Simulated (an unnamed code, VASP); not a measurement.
# Al32Cu in VASP and in the unnamed code

```xyz
33
Lattice="8.1000 0.0000 0.0000 0.0000 8.1000 0.0000 0.0000 0.0000 8.1000" Properties=species:S:1:pos:R:3 pbc="T T T"
Al    4.0469   -0.0790    0.0000
Al    5.7416    2.0236   -0.0001
Al    6.0437   -0.0286    2.0549
Al    0.0015   -0.3201   -0.0001
Al    2.3438    2.0238   -0.0001
Al    4.0469    4.1296    0.0000
Al    5.9953    6.0775    0.0000
Al    2.0552   -0.0305    2.0567
Al    4.0469    2.0260    2.1043
Al    6.0454    4.0793    2.0532
Al    4.0495   -0.0222    4.0500
Al    5.9953    2.0260    4.0501
Al    6.0436   -0.0287    6.0452
Al    0.0017    4.3821   -0.0001
Al    2.1040    6.0776    0.0000
Al    0.0016    2.0237    2.3515
Al    2.0537    4.0813    2.0552
Al    4.0495    6.0754    2.0483
Al   -0.0013   -0.0790    4.0501
Al    2.1040    2.0260    4.0501
Al    4.0496    4.0742    4.0500
Al    6.0506    6.0753    4.0500
Al    2.0553   -0.0306    6.0433
Al    4.0469    2.0260    5.9957
Al    6.0453    4.0794    6.0468
Al   -0.0012    6.0775    2.1043
Al   -0.0012    4.1296    4.0501
Al    2.0470    6.0754    4.0500
Al    0.0015    2.0237    5.7492
Al    2.0538    4.0814    6.0448
Al    4.0495    6.0754    6.0518
Al   -0.0012    6.0776    5.9957
Cu   -0.0095    2.0328    0.0005
```

Alike in both runs: functional PBE; dispersion D3(BJ); k mesh 2 × 2 × 2; occupations fermi-dirac, width 0.05 eV; no spin polarisation.

The unnamed code relaxed the structure, and its values are those at the end. VASP's run is a single point on that final structure, the one shown.

|  | VASP | unnamed code |
| --- | --- | --- |
| version | VASP 6.6.1 | unnamed code |
| potentials or method | VASP PAW PBE potentials, release 64 (Al, Cu) | scalar-relativistic, plane waves, PAW |
| plane-wave cutoff (eV) | 520 | 420 |
| valence electrons in the cell | 107 | 115 |

```csv
,VASP,unnamed code,unnamed code less VASP
rms of the force components (eV/Å),0.011,0.009,-0.0020
```

VASP's potentials hold 107 valence electrons a cell and the unnamed code's 115, so a difference there can come from the potentials and not from the codes.

The k mesh is coarse, so the values compare programs but aren't converged.

How long it took:

|  | VASP | unnamed code |
| --- | --- | --- |
| wall time | not given | 41 s |
| run on | 1 core | 2 threads |
| processor | AMD EPYC 7R13 (Zen 3) | Arm Neoverse V2 |
| launch command | `mpirun -np 1 vasp_std > vasp.out` | `dft run input.yaml --threads 2 --pin off --max-ram 5120MiB --backend cpu --events-out ev --progress --plain --runs-dir out` |

Each time is that of a single run on a host shared with other jobs, which can slow it. The unnamed code's time covers its whole relaxation, of 5 steps. The unnamed code was a development build. These times show the scale of the cost.
